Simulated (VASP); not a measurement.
# Mg2C3 (C2/m) in VASP: relaxation of cell and atoms with r2SCAN

Aim: the relaxation of cell and atoms of Mg2C3 with r2SCAN.

Everything below comes from runs of VASP 6.6.1. Logs are shortened: lines on timing, memory, paths and dates and some standing lists are left out, and cuts for length are marked.

### Step 1. The cell of the first run

The structure is monoclinic, space group C2/m (No. 12). Conventional cell: a = 4.831 Å, b = 4.700 Å, c = 4.987 Å, α = 90.00°, β = 104.25°, γ = 90.00°. Within 3.5 Å of Mg (site symmetry m) lie 11 C at 2.24 to 3.45 Å and 9 Mg at 3.04 to 3.37 Å. Within 1.8 Å of C (site symmetry m) lie 1 C at 1.34 Å. C (site symmetry 2/m) has 2 C at 1.34 Å within 1.8 Å.

### Step 2. Relaxation of cell and atoms, r2SCAN

The input, POSCAR:

```
Mg2C3
1.0
    2.4155000000     -2.3500000000      0.0000000000
    2.4155000000      2.3500000000      0.0000000000
   -1.2270700000      0.0000000000      4.8332800000
Mg C
2 3
Direct
    0.8087000000      0.8087000000      0.2011000000
    0.1913000000      0.1913000000      0.7989000000
    0.2989000000      0.2989000000      0.2615000000
    0.7011000000      0.7011000000      0.7385000000
    0.5000000000      0.5000000000      0.5000000000
```

The input, INCAR.step1:

```
SYSTEM = Mg2C3
PREC = Accurate
ENCUT = 920
ISMEAR = 0
SIGMA = 0.1
LREAL = .FALSE.
LASPH = .TRUE.
NELM = 120
GGA = PE
ALGO = Normal
EDIFF = 1E-5
LWAVE = .TRUE.
LCHARG = .FALSE.
GGA_COMPAT = .FALSE.
IBRION = 2
ISIF = 3
EDIFFG = -0.005
NELMIN = 4
NSW = 100
```

The input, INCAR.step2:

```
SYSTEM = Mg2C3
PREC = Accurate
ENCUT = 920
EDIFF = 1E-7
ISMEAR = 0
SIGMA = 0.1
LREAL = .FALSE.
LASPH = .TRUE.
NELM = 120
ALGO = Normal
ISIF = 3
LWAVE = .FALSE.
LCHARG = .FALSE.
METAGGA = R2SCAN
LMIXTAU = .TRUE.
IBRION = 2
NSW = 100
EDIFFG = -0.05
ISTART = 1
GGA_COMPAT = .FALSE.
NELMIN = 4
```

The input, KPOINTS:

```
Automatic mesh
0
G
  6 6 4
  0 0 0
```

Potentials or basis: VASP PAW PBE potentials, release 64 (Mg_sv, C).

Command:

```console
cat potpaw_PBE.64/Mg_sv/POTCAR potpaw_PBE.64/C/POTCAR > POTCAR
cp INCAR.step1 INCAR
mpirun -np 1 vasp_std > vasp.out
cp INCAR.step2 INCAR
mpirun -np 1 vasp_std > vasp.out
```

OUTCAR:

```text
SYSTEM = Mg2C3
   PREC = Accurate
   ENCUT = 920
   EDIFF = 1E-7
   ISMEAR = 0
   LREAL = .FALSE.
   LASPH = .TRUE.
   NELM = 120
   ISIF = 3
   METAGGA = R2SCAN
   IBRION = 2
   NSW = 100
   EDIFFG = -0.05
   ISTART = 1
   NELMIN = 4

 ion  position               nearest neighbor table
   1  0.809  0.809  0.201-
   2  0.191  0.191  0.799-
   3  0.299  0.299  0.261-   5 1.34
   4  0.701  0.701  0.739-   5 1.34
   5  0.500  0.500  0.500-   3 1.34   4 1.34

  LATTYP: Found a base centered monoclinic cell.
 ALAT       =     4.8310000000
 B/A-ratio  =     0.9728834610
 C/A-ratio  =     1.0322110763
 COS(beta)  =    -0.2460728991

  Lattice vectors:

 A1 = (   2.4155000000,  -2.3500000000,   0.0000000000)
 A2 = (   2.4155000000,   2.3500000000,   0.0000000000)
 A3 = (  -1.2270700000,   0.0000000000,   4.8332800000)

Analysis of symmetry for initial positions (statically):
=====================================================================
 Subroutine PRICEL returns:
 Original cell was already a primitive cell.

 Routine SETGRP: Setting up the symmetry group for a
 base centered monoclinic supercell.

 Subroutine GETGRP returns: Found  4 space group operations
 (whereof  4 operations were pure point group operations)
 out of a pool of  4 trial point group operations.

The static configuration has the point symmetry C_2h.

Analysis of symmetry for dynamics (positions and initial velocities):
=====================================================================
 Subroutine PRICEL returns:
 Original cell was already a primitive cell.

 Routine SETGRP: Setting up the symmetry group for a
 base centered monoclinic supercell.

 Subroutine GETGRP returns: Found  4 space group operations
 (whereof  4 operations were pure point group operations)
 out of a pool of  4 trial point group operations.

The dynamic configuration has the point symmetry C_2h.

 Subroutine INISYM returns: Found  4 space group operations
 (whereof  4 operations are pure point group operations),
 and found     1 'primitive' translations

----------------------------------------------------------------------------------------

                                     Primitive cell

  volume of cell :      54.8715

  direct lattice vectors                    reciprocal lattice vectors
     2.415500000 -2.350000000  0.000000000     0.206996481 -0.212765957  0.052552133
     2.415500000  2.350000000  0.000000000     0.206996481  0.212765957  0.052552133
    -1.227070000  0.000000000  4.833280000     0.000000000  0.000000000  0.206898835

  length of vectors
     3.370035645  3.370035645  4.986611710     0.301460814  0.301460814  0.206898835

  position of ions in fractional coordinates (direct lattice)
     0.808700000  0.808700000  0.201100000
     0.191300000  0.191300000  0.798900000
     0.298900000  0.298900000  0.261500000
     0.701100000  0.701100000  0.738500000
     0.500000000  0.500000000  0.500000000

  ion indices of the primitive-cell ions
   primitive index   ion index
                 1           1
                 2           2
                 3           3
                 4           4
                 5           5

----------------------------------------------------------------------------------------

 KPOINTS: Automatic mesh

Automatic generation of k-mesh.
 Grid dimensions read from file:
 generate k-points for:    6    6    4

 Generating k-lattice:

  Cartesian coordinates                     Fractional coordinates (reciprocal lattice)
     0.034499414 -0.035460993  0.008758689     0.166666667 -0.000000000  0.000000000
     0.034499414  0.035460993  0.008758689    -0.000000000  0.166666667  0.000000000
     0.000000000  0.000000000  0.051724709     0.000000000  0.000000000  0.250000000

  Length of vectors
     0.050243469  0.050243469  0.051724709

  Shift w.r.t. Gamma in fractional coordinates (k-lattice)
     0.000000000  0.000000000  0.000000000

 Subroutine IBZKPT returns following result:
 ===========================================

 Found     47 irreducible k-points:

 Following reciprocal coordinates:
            Coordinates               Weight
  0.000000  0.000000  0.000000      1.000000
  0.166667  0.000000  0.000000      4.000000
  0.333333 -0.000000  0.000000      4.000000
  0.500000 -0.000000  0.000000      2.000000
  0.166667  0.166667  0.000000      2.000000
  0.333333  0.166667  0.000000      4.000000
[... 16 lines left out ...]
 -0.333333  0.166667  0.250000      4.000000
 -0.166667  0.166667  0.250000      4.000000
 [... further k-points ...]
   k-points           NKPTS =     47   k-points in BZ     NKDIM =     47   number of bands    NBANDS=     20
   number of dos      NEDOS =    301   number of ions     NIONS =      5
   total plane-waves  NPLWV =  64800
   dimension x,y,z NGX =    36 NGY =   36 NGZ =   50
   dimension x,y,z NGXF=    72 NGYF=   72 NGZF=  100
   ions per type =               2   3
   NGX,Y,Z   is equivalent  to a cutoff of  17.76, 17.76, 16.67 a.u.
   NGXF,Y,Z  is equivalent  to a cutoff of  35.52, 35.52, 33.34 a.u.
 SYSTEM =  Mg2C3
   PREC   = accura    normal or accurate (medium, high low for compatibility)
   ISTART =      1    job   : 0-new  1-cont  2-samecut
   ICHARG =      0    charge: 1-file 2-atom 10-const
   ISPIN  =      1    spin polarized calculation?
   LNONCOLLINEAR =      F non collinear calculations
   LSORBIT =      F    spin-orbit coupling
   LASPH  =      T    aspherical Exc in radial PAW
   ENCUT  =  920.0 eV  67.62 Ry    8.22 a.u.   8.33  8.33 12.33*2*pi/ulx,y,z
   NELM   =    120;   NELMIN=  4; NELMDL=  0     # of ELM steps
   EDIFF  = 0.1E-06   stopping-criterion for ELM
   LREAL  =      F    real-space projection
   EDIFFG = -.5E-01   stopping-criterion for IOM
   NSW    =    100    number of steps for IOM
   IBRION =      2    ionic relax: 0-MD 1-quasi-New 2-CG
   NFREE  =      1    steps in history (QN), initial steepest desc. (CG)
   ISIF   =      3    stress and relaxation
   ISYM   =      2    0-nonsym 1-usesym 2-fastsym
   POTIM  = 0.5000    time-step for ionic-motion
   TEBEG  =    0.0;   TEEND  =   0.0 temperature during run
   PSTRESS=    0.0 pullay stress
   NELECT =      32.0000    total number of electrons
   NUPDOWN=      -1.0000    fix difference up-down
   EMIN   =  10.00;   EMAX   =-10.00  energy-range for DOS
   EFERMI =   0.00;   METHOD = LEGACY
   ISMEAR =     0;   SIGMA  =   0.10  broadening in eV -4-tet -1-fermi 0-gaus
   EFERMI_NEDOS =   21; number of points for ismear=-14 and -15
   IALGO  =     38    algorithm
   IMIX   =      4    mixing-type and parameters
     AMIX     =   0.40;   BMIX     =  1.00
     AMIX_MAG =   1.60;   BMIX_MAG =  1.00
  volume/ion in A,a.u.               =      10.97        74.06
  Fermi-wavevector in a.u.,A,eV,Ry     =   1.367758  2.584687 25.453255  1.870761
  Thomas-Fermi vector in A             =   2.493782
   LORBIT       =      0    0 simple, 1 ext, 2 COOP (PROOUT), +10 PAW based schemes
   METAGGA = R2SCAN    functional components
   LHFCALC =     F    Hartree Fock is set to
   AEXX    =    0.0000 exact exchange contribution
   IVDW    =     0    specifies the selected vdW correction
   LEPSILON=     F    determine dielectric tensor
   LRPA    =     F    only Hartree local field effects (RPA)
 conjugate gradient relaxation of ions
 non-spin polarized calculation
 Gauss-broadening in eV      SIGMA  =   0.10
  energy-cutoff  :      920.00
  volume of cell :       54.87
 maximum number of plane-waves:      3506
 NGX is ok and might be reduce to    36

--------------------------------------- Ionic step        1  -------------------------------------------

 number of electron      32.0000002 magnetization

 Free energy of the ion-electron system (eV)
  ---------------------------------------------------
  ext. energy  EPLUGINS =         0.00000000
  ---------------------------------------------------
  free energy    TOTEN  =       -37.66525962 eV

  energy without entropy =      -37.66525962  energy(sigma->0) =      -37.66525962

------------------------ aborting loop because EDIFF is reached ----------------------------------------

  FORCE on cell =-STRESS in cart. coord.  units (eV):
  Direction    XX          YY          ZZ          XY          YZ          ZX
  --------------------------------------------------------------------------------------
  -------------------------------------------------------------------------------------
  Total       -0.8657807     -0.2924324     -1.4690628      0.0000000      0.0000000     -0.7703874
  in kB      -25.2796822     -8.5386497    -42.8947440      0.0000000      0.0000000    -22.4943202
  external PRESSURE =     -25.5710253 kB  Pullay stress =       0.0000000 kB

 VOLUME and BASIS-vectors are now :
 -----------------------------------------------------------------------------
  energy-cutoff  :      920.00
  volume of cell :       54.87
      direct lattice vectors                 reciprocal lattice vectors
     2.415500000 -2.350000000  0.000000000     0.206996481 -0.212765957  0.052552133
     2.415500000  2.350000000  0.000000000     0.206996481  0.212765957  0.052552133
    -1.227070000  0.000000000  4.833280000     0.000000000  0.000000000  0.206898835
[... 118 lines left out ...]
 POSITION                                       TOTAL-FORCE (eV/Angst)
 -----------------------------------------------------------------------------------
      3.65195      0.00000      0.96271         0.043177     -0.000000     -0.031370
     -0.06282      0.00000      3.84922        -0.043177     -0.000000      0.031370
      1.12308      0.00000      1.26455         0.027492     -0.000000      0.004660
      2.46605      0.00000      3.54738        -0.027492     -0.000000     -0.004660
      1.79457      0.00000      2.40596         0.000000      0.000000      0.000000
 -----------------------------------------------------------------------------------
    total drift:                               -0.000000     -0.000000      0.000000

  FREE ENERGIE OF THE ION-ELECTRON SYSTEM (eV)
  ---------------------------------------------------
  free  energy   TOTEN  =       -37.6759256596 eV

  energy  without entropy=      -37.6759256596  energy(sigma->0) =      -37.67592566

--------------------------------------- Ionic step        5  -------------------------------------------

 number of electron      32.0000008 magnetization

 Free energy of the ion-electron system (eV)
  ---------------------------------------------------
  ext. energy  EPLUGINS =         0.00000000
  ---------------------------------------------------
  free energy    TOTEN  =       -37.67758509 eV

  energy without entropy =      -37.67758509  energy(sigma->0) =      -37.67758509

 E-fermi :   5.0304     XC(G=0): -11.2608

 val. band max:        4.4137005059   @ k =   0.0000   0.0000   0.5000
 cond. band min:       6.4585866100   @ k =   0.5000   0.5000   0.0000
 fundamental gap:      2.0448861041
 Fermi energy:         5.0303769254

 k-point     1 :       0.0000    0.0000    0.0000
  band No.  band energies     occupation
      1     -73.8187      2.00000
      2     -73.8146      2.00000
      3     -38.9719      2.00000
      4     -38.9440      2.00000
      5     -38.9307      2.00000
      6     -38.9176      2.00000
[... 12 lines left out ...]
     19       8.9107      0.00000
     20      12.6415      0.00000
[... 507 lines left out ...]
 k-point    24 :      -0.1667    0.1667    0.2500
  band No.  band energies     occupation
      1     -73.8178      2.00000
      2     -73.8151      2.00000
      3     -38.9667      2.00000
      4     -38.9508      2.00000
      5     -38.9321      2.00000
      6     -38.9205      2.00000
[... 12 lines left out ...]
     19      10.0439      0.00000
     20      11.9456      0.00000

 [... further k-points ...]

------------------------ aborting loop because EDIFF is reached ----------------------------------------

  FORCE on cell =-STRESS in cart. coord.  units (eV):
  Direction    XX          YY          ZZ          XY          YZ          ZX
  --------------------------------------------------------------------------------------
  -------------------------------------------------------------------------------------
  Total       -0.1098864     -0.0571365      0.0955641      0.0000000      0.0000000      0.0628935
  in kB       -3.2411195     -1.6852506      2.8186818      0.0000000      0.0000000      1.8550559
  external PRESSURE =      -0.7025627 kB  Pullay stress =       0.0000000 kB

 VOLUME and BASIS-vectors are now :
 -----------------------------------------------------------------------------
  energy-cutoff  :      920.00
  volume of cell :       54.32
      direct lattice vectors                 reciprocal lattice vectors
     2.404432752 -2.343282485 -0.000410128     0.207958249 -0.213375896  0.052726102
     2.404432752  2.343282485 -0.000410128     0.207958249  0.213375896  0.052726102
    -1.222251152  0.000000000  4.820709256     0.000035385  0.000000000  0.207447327

 POSITION                                       TOTAL-FORCE (eV/Angst)
 -----------------------------------------------------------------------------------
      3.64527      0.00000      0.96742         0.032684      0.000000     -0.019644
     -0.05866      0.00000      3.85247        -0.032684      0.000000      0.019644
      1.12347      0.00000      1.26775         0.038553      0.000000     -0.001201
      2.46315      0.00000      3.55214        -0.038553      0.000000      0.001201
      1.79331      0.00000      2.40994        -0.000000     -0.000000     -0.000000
 -----------------------------------------------------------------------------------
    total drift:                                0.000000     -0.000000     -0.000000

  FREE ENERGIE OF THE ION-ELECTRON SYSTEM (eV)
  ---------------------------------------------------
  free  energy   TOTEN  =       -37.6775850947 eV

  energy  without entropy=      -37.6775850947  energy(sigma->0) =      -37.67758509

 reached required accuracy - stopping structural energy minimisation
```

It took 20 min on 1 thread of Intel Xeon 6975P-C (Granite Rapids), shared host; peak memory 0.33 GiB.

Results:

- Free energy: -37.6776 eV
- Relaxed volume: 10.86 Å³/atom
- Relaxed cell: a = 3.357 Å, b = 3.357 Å, c = 4.973 Å, α = 100.14°, β = 100.14°, γ = 88.52°
- Space group after relaxing (to 0.1 Å): C2/m (No. 12)
- Energy gained by relaxing: 2.5 meV/atom
- Ionic steps: 5
- Pressure after relaxing: -0.1 GPa
- Largest force after relaxing: 0.039 eV/Å
- Band gap on the k mesh: 2.04 eV (least direct gap 2.79 eV)

Forces on the atoms (eV/Å):
```
Mg   0.033  0.000 -0.020
Mg  -0.033  0.000  0.020
C    0.039  0.000 -0.001
C   -0.039  0.000  0.001
C    0.000  0.000  0.000
```

Stress tensor (GPa, compression positive):
```
-0.32  0.00  0.19
 0.00 -0.17  0.00
 0.19  0.00  0.28
```

Step by step:
```csv
step,energy change (eV),largest force (eV/Å),pressure (GPa),volume (Å³)
1,0.0000,0.7733,-2.56,54.87
2,0.1456,3.2929,8.27,53.49
3,-0.0107,0.0527,-0.53,54.57
4,-0.0107,0.0534,-0.47,54.56
5,-0.0123,0.0386,-0.07,54.32
```

Final structure:
```yaml
crystal:
  lattice:
    - [2.40443, -2.34328, -0.00041]
    - [2.40443, 2.34328, -0.00041]
    - [-1.22225, 0.00000, 4.82071]
  atoms:
    - { symbol: Mg, position: [0.80907, 0.80907, 0.20082] }
    - { symbol: Mg, position: [0.19093, 0.19093, 0.79918] }
    - { symbol: C, position: [0.30048, 0.30048, 0.26303] }
    - { symbol: C, position: [0.69952, 0.69952, 0.73697] }
    - { symbol: C, position: [0.50000, 0.50000, 0.50000] }
```

Caveat: the PAW data sets were made with another functional, which shifts forces and pressure a little; the relaxation stopped at a loose force limit of 0.05 eV/Å, so its end isn't a converged minimum.
